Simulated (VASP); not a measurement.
# InSb (rocksalt type) (Fm-3m) in VASP: notebook

InSb (rocksalt type) is run at these levels: PBE; tasks: single point, relaxation of cell and atoms.

Everything below comes from runs of VASP 6.6.1. Logs are shortened: lines on timing, memory, paths and dates and some standing lists are left out, and cuts for length are marked.

### Step 1. The cell of the first run

Symmetry: Fm-3m, No. 225, cubic system. Conventional cell: a = 5.857 Å, b = 5.857 Å, c = 5.857 Å, α = 90.00°, β = 90.00°, γ = 90.00°. In (site symmetry m-3m) has 6 Sb at 2.93 Å within 3.9 Å. Within 3.9 Å of Sb (site symmetry m-3m) lie 6 In at 2.93 Å.

### Step 2. Single point, PBE

INCAR reads:

```
  ALGO = Normal
  EDIFF = 1E-6
  ENCUT = 520
  GGA = PE
  ISIF = 2
  ISMEAR = -1
  LASPH = T
  LCHARG = T
  LELF = T
  LREAL = F
  LVHAR = T
  LWAVE = F
  NBANDS = 16
  NELM = 80
  PREC = Accurate
  SIGMA = 0.1
```

KPOINTS reads:

```
k-points
0
Gamma
  12 12 12
```

POSCAR reads:

```
InSb
1.0
    0.0000000000      2.9283191979      2.9283191979
    2.9283191979      0.0000000000      2.9283191979
    2.9283191979      2.9283191979      0.0000000000
In Sb
1 1
Direct
    0.0000000000      0.0000000000      0.0000000000
    0.5000000000      0.5000000000      0.5000000000
```

Potentials or basis: VASP PAW PBE potentials, release 64 (In_d, Sb).

Launch:

```sh
cat potpaw_PBE.64/In_d/POTCAR potpaw_PBE.64/Sb/POTCAR > POTCAR
mpirun -np 1 vasp_std > vasp.out
```

OUTCAR:

```text
EDIFF = 1E-6
   ENCUT = 520
   GGA = PE
   ISIF = 2
   ISMEAR = -1
   LASPH = T
   LREAL = F
   NELM = 80
   PREC = Accurate

 ion  position               nearest neighbor table
   1  0.000  0.000  0.000-   2 2.93   2 2.93   2 2.93   2 2.93   2 2.93   2 2.93
   2  0.500  0.500  0.500-   1 2.93   1 2.93   1 2.93   1 2.93   1 2.93   1 2.93

  LATTYP: Found a face centered cubic cell.
 ALAT       =     5.8566383958

  Lattice vectors:

 A1 = (   0.0000000000,   2.9283191979,   2.9283191979)
 A2 = (   2.9283191979,   0.0000000000,   2.9283191979)
 A3 = (   2.9283191979,   2.9283191979,   0.0000000000)

Analysis of symmetry for initial positions (statically):
=====================================================================
 Subroutine PRICEL returns:
 Original cell was already a primitive cell.

 Routine SETGRP: Setting up the symmetry group for a
 face centered cubic supercell.

 Subroutine GETGRP returns: Found 48 space group operations
 (whereof 48 operations were pure point group operations)
 out of a pool of 48 trial point group operations.

The static configuration has the point symmetry O_h .

Analysis of symmetry for dynamics (positions and initial velocities):
=====================================================================
 Subroutine PRICEL returns:
 Original cell was already a primitive cell.

 Routine SETGRP: Setting up the symmetry group for a
 face centered cubic supercell.

 Subroutine GETGRP returns: Found 48 space group operations
 (whereof 48 operations were pure point group operations)
 out of a pool of 48 trial point group operations.

The dynamic configuration has the point symmetry O_h .

 Subroutine INISYM returns: Found 48 space group operations
 (whereof 48 operations are pure point group operations),
 and found     1 'primitive' translations

----------------------------------------------------------------------------------------

                                     Primitive cell

  volume of cell :      50.2210

  direct lattice vectors                    reciprocal lattice vectors
     0.000000000  2.928319198  2.928319198    -0.170746413  0.170746413  0.170746413
     2.928319198  0.000000000  2.928319198     0.170746413 -0.170746413  0.170746413
     2.928319198  2.928319198  0.000000000     0.170746413  0.170746413 -0.170746413

  length of vectors
     4.141268725  4.141268725  4.141268725     0.295741463  0.295741463  0.295741463

  position of ions in fractional coordinates (direct lattice)
     0.000000000  0.000000000  0.000000000
     0.500000000  0.500000000  0.500000000

  ion indices of the primitive-cell ions
   primitive index   ion index
                 1           1
                 2           2

----------------------------------------------------------------------------------------

 KPOINTS: k-points

Automatic generation of k-mesh.
 Grid dimensions read from file:
 generate k-points for:   12   12   12

 Generating k-lattice:

  Cartesian coordinates                     Fractional coordinates (reciprocal lattice)
    -0.014228868  0.014228868  0.014228868     0.083333333  0.000000000  0.000000000
     0.014228868 -0.014228868  0.014228868     0.000000000  0.083333333  0.000000000
     0.014228868  0.014228868 -0.014228868     0.000000000  0.000000000  0.083333333

  Length of vectors
     0.024645122  0.024645122  0.024645122

  Shift w.r.t. Gamma in fractional coordinates (k-lattice)
     0.000000000  0.000000000  0.000000000

 Subroutine IBZKPT returns following result:
 ===========================================

 Found     72 irreducible k-points:

 Following reciprocal coordinates:
            Coordinates               Weight
  0.000000  0.000000  0.000000      1.000000
  0.083333  0.000000  0.000000      8.000000
  0.166667  0.000000  0.000000      8.000000
  0.250000  0.000000  0.000000      8.000000
  0.333333  0.000000  0.000000      8.000000
  0.416667  0.000000  0.000000      8.000000
[... 16 lines left out ...]
  0.500000  0.166667  0.000000     24.000000
 -0.416667  0.166667  0.000000     24.000000
 [... further k-points ...]
   k-points           NKPTS =     72   k-points in BZ     NKDIM =     72   number of bands    NBANDS=     16
   number of dos      NEDOS =    301   number of ions     NIONS =      2
   total plane-waves  NPLWV =  32768
   dimension x,y,z NGX =    32 NGY =   32 NGZ =   32
   dimension x,y,z NGXF=    64 NGYF=   64 NGZF=   64
   ions per type =               1   1
   NGX,Y,Z   is equivalent  to a cutoff of  12.85, 12.85, 12.85 a.u.
   NGXF,Y,Z  is equivalent  to a cutoff of  25.69, 25.69, 25.69 a.u.
 SYSTEM =  unknown system
   PREC   = accura    normal or accurate (medium, high low for compatibility)
   ISTART =      0    job   : 0-new  1-cont  2-samecut
   ICHARG =      2    charge: 1-file 2-atom 10-const
   ISPIN  =      1    spin polarized calculation?
   LNONCOLLINEAR =      F non collinear calculations
   LSORBIT =      F    spin-orbit coupling
   LASPH  =      T    aspherical Exc in radial PAW
   ENCUT  =  520.0 eV  38.22 Ry    6.18 a.u.   7.70  7.70  7.70*2*pi/ulx,y,z
   NELM   =     80;   NELMIN=  2; NELMDL= -5     # of ELM steps
   EDIFF  = 0.1E-05   stopping-criterion for ELM
   LREAL  =      F    real-space projection
   EDIFFG = 0.1E-04   stopping-criterion for IOM
   NSW    =      0    number of steps for IOM
   IBRION =     -1    ionic relax: 0-MD 1-quasi-New 2-CG
   NFREE  =      0    steps in history (QN), initial steepest desc. (CG)
   ISIF   =      2    stress and relaxation
   ISYM   =      2    0-nonsym 1-usesym 2-fastsym
   POTIM  = 0.5000    time-step for ionic-motion
   TEBEG  =    0.0;   TEEND  =   0.0 temperature during run
   PSTRESS=    0.0 pullay stress
   NELECT =      18.0000    total number of electrons
   NUPDOWN=      -1.0000    fix difference up-down
   EMIN   =  10.00;   EMAX   =-10.00  energy-range for DOS
   EFERMI =   0.00;   METHOD = LEGACY
   ISMEAR =    -1;   SIGMA  =   0.10  broadening in eV -4-tet -1-fermi 0-gaus
   EFERMI_NEDOS =   21; number of points for ismear=-14 and -15
   IALGO  =     38    algorithm
   IMIX   =      4    mixing-type and parameters
     AMIX     =   0.40;   BMIX     =  1.00
     AMIX_MAG =   1.60;   BMIX_MAG =  1.00
  volume/ion in A,a.u.               =      25.11       169.45
  Fermi-wavevector in a.u.,A,eV,Ry     =   1.162886  2.197536 18.399220  1.352305
  Thomas-Fermi vector in A             =   2.299442
   LORBIT       =      0    0 simple, 1 ext, 2 COOP (PROOUT), +10 PAW based schemes
   GGA     = PE    functional components
   LHFCALC =     F    Hartree Fock is set to
   AEXX    =    0.0000 exact exchange contribution
   IVDW    =     0    specifies the selected vdW correction
   LEPSILON=     F    determine dielectric tensor
   LRPA    =     F    only Hartree local field effects (RPA)
 non-spin polarized calculation
  energy-cutoff  :      520.00
  volume of cell :       50.22
 maximum number of plane-waves:      1369
   NGX = 15   NGY = 15   NGZ = 15

 number of electron      18.0000004 magnetization

 Free energy of the ion-electron system (eV)
  ---------------------------------------------------
  ext. energy  EPLUGINS =         0.00000000
  ---------------------------------------------------
  free energy    TOTEN  =        -6.46942570 eV

  energy without entropy =       -6.43285753  energy(sigma->0) =       -6.45114161

 E-fermi :   8.3802     XC(G=0): -10.3709

 val. band max:        8.3631681053   @ k =   0.3333   0.0833   0.0000
 cond. band min:       8.4332923987   @ k =   0.2500   0.0000   0.0000
 fundamental gap:      0.0701242935
 Fermi energy:         8.3801675298

 k-point     1 :       0.0000    0.0000    0.0000
  band No.  band energies     occupation
      1      -6.2473      2.00000
      2      -6.2473      2.00000
      3      -6.2082      2.00000
      4      -6.2082      2.00000
      5      -6.2082      2.00000
      6      -3.5470      2.00000
[... 8 lines left out ...]
     15      14.9215      0.00000
     16      14.9215      0.00000

 k-point     2 :       0.0833    0.0000    0.0000
  band No.  band energies     occupation
      1      -6.2505      2.00000
      2      -6.2505      2.00000
      3      -6.2085      2.00000
      4      -6.2058      2.00000
      5      -6.2058      2.00000
      6      -3.4603      2.00000
[... 8 lines left out ...]
     15      14.8939      0.00000
     16      14.8939      0.00000

 k-point     3 :       0.1667    0.0000    0.0000
  band No.  band energies     occupation
      1      -6.2602      2.00000
      2      -6.2602      2.00000
      3      -6.2095      2.00000
      4      -6.1983      2.00000
      5      -6.1983      2.00000
      6      -3.2022      2.00000
[... 8 lines left out ...]
     15      15.3563      0.00000
     16      15.3563      0.00000

 k-point     4 :       0.2500    0.0000    0.0000
  band No.  band energies     occupation
      1      -6.2745      2.00000
      2      -6.2745      2.00000
      3      -6.2116      2.00000
      4      -6.1869      2.00000
      5      -6.1869      2.00000
      6      -2.7816      2.00000
[... 8 lines left out ...]
     15      16.1161      0.00000
     16      16.1161      0.00000

 k-point     5 :       0.3333    0.0000    0.0000
  band No.  band energies     occupation
      1      -6.2892      2.00000
      2      -6.2892      2.00000
      3      -6.2142      2.00000
      4      -6.1750      2.00000
      5      -6.1750      2.00000
      6      -2.2261      2.00000
[... 8 lines left out ...]
     15      17.1196      0.00000
     16      17.1196      0.00000

 k-point     6 :       0.4167    0.0000    0.0000
  band No.  band energies     occupation
      1      -6.3000      2.00000
      2      -6.3000      2.00000
      3      -6.2165      2.00000
      4      -6.1661      2.00000
      5      -6.1661      2.00000
      6      -1.6268      2.00000
[... 8 lines left out ...]
     15      18.3075      0.00000
     16      18.3075      0.00000
[... 267 lines left out ...]
 k-point    21 :       0.3333    0.1667    0.0000
  band No.  band energies     occupation
      1      -6.3337      2.00000
      2      -6.2526      2.00000
      3      -6.2179      2.00000
      4      -6.1795      2.00000
      5      -6.1704      2.00000
      6      -2.2784      2.00000
[... 8 lines left out ...]
     15      18.0227      0.00000
     16      18.1690      0.00000

 k-point    22 :       0.4167    0.1667    0.0000
  band No.  band energies     occupation
      1      -6.3447      2.00000
      2      -6.2673      2.00000
      3      -6.2145      2.00000
      4      -6.1756      2.00000
      5      -6.1611      2.00000
      6      -1.6946      2.00000
[... 8 lines left out ...]
     15      19.2291      0.00000
     16      19.2443      0.00000

 k-point    23 :       0.5000    0.1667    0.0000
  band No.  band energies     occupation
      1      -6.3451      2.00000
      2      -6.2816      2.00000
      3      -6.2101      2.00000
      4      -6.1737      2.00000
      5      -6.1578      2.00000
      6      -1.1474      2.00000
[... 8 lines left out ...]
     15      19.3323      0.00000
     16      19.5127      0.00000

 k-point    24 :      -0.4167    0.1667    0.0000
  band No.  band energies     occupation
      1      -6.3351      2.00000
      2      -6.2919      2.00000
      3      -6.2065      2.00000
      4      -6.1737      2.00000
      5      -6.1609      2.00000
      6      -1.0435      2.00000
[... 8 lines left out ...]
     15      18.0043      0.00000
     16      18.1562      0.00000

 [... further k-points ...]
[... 5 lines left out ...]
  --------------------------------------------------------------------------------------
  -------------------------------------------------------------------------------------
  Total        3.1306661      3.1306661      3.1306661      0.0000000      0.0000000     -0.0000000
  in kB       99.8762188     99.8762188     99.8762188      0.0000000      0.0000000     -0.0000000
  external PRESSURE =      99.8762188 kB  Pullay stress =       0.0000000 kB

 VOLUME and BASIS-vectors are now :
 -----------------------------------------------------------------------------
  energy-cutoff  :      520.00
  volume of cell :       50.22
      direct lattice vectors                 reciprocal lattice vectors
     0.000000000  2.928319198  2.928319198    -0.170746413  0.170746413  0.170746413
     2.928319198  0.000000000  2.928319198     0.170746413 -0.170746413  0.170746413
     2.928319198  2.928319198  0.000000000     0.170746413  0.170746413 -0.170746413

 POSITION                                       TOTAL-FORCE (eV/Angst)
 -----------------------------------------------------------------------------------
      0.00000      0.00000      0.00000         0.000000      0.000000      0.000000
      2.92832      2.92832      2.92832         0.000000      0.000000     -0.000000
 -----------------------------------------------------------------------------------
    total drift:                                0.000000     -0.000000     -0.000000

  FREE ENERGIE OF THE ION-ELECTRON SYSTEM (eV)
  ---------------------------------------------------
  free  energy   TOTEN  =        -6.4694257004 eV

  energy  without entropy=       -6.4328575283  energy(sigma->0) =       -6.45114161
```

It took 16 s on 1 thread of Intel Xeon 6975P-C (Granite Rapids), shared host; peak memory 0.21 GiB.

Results:

| Item | Value |
| --- | --- |
| Free energy | -6.4694 eV |
| Pressure | 10.0 GPa |
| Band gap on the k mesh | zero (bands 9 and 10 overlap by 3.27 eV) |

Levels at points of the mesh, in eV from the Fermi level:
```tsv
k point	band 7	band 8	band 9	band 10	band 11	band 12
(0.00, 0.00, 0.00)	-0.08	-0.08	-0.08	0.64	6.26	6.26
(0.50, 0.00, 0.00)	-7.14	0.42	0.42	2.37	2.46	2.46
(0.50, 0.50, 0.00)	-5.24	-3.23	-2.55	-2.55	2.99	9.27
```

Caveat: the cell stands under pressure; spin-orbit coupling is left out, which moves the levels of the heavy elements.

(Part 1 of 2 ends here.)

The gap in the log of VASP goes by the Fermi energy; the results here count the filled bands.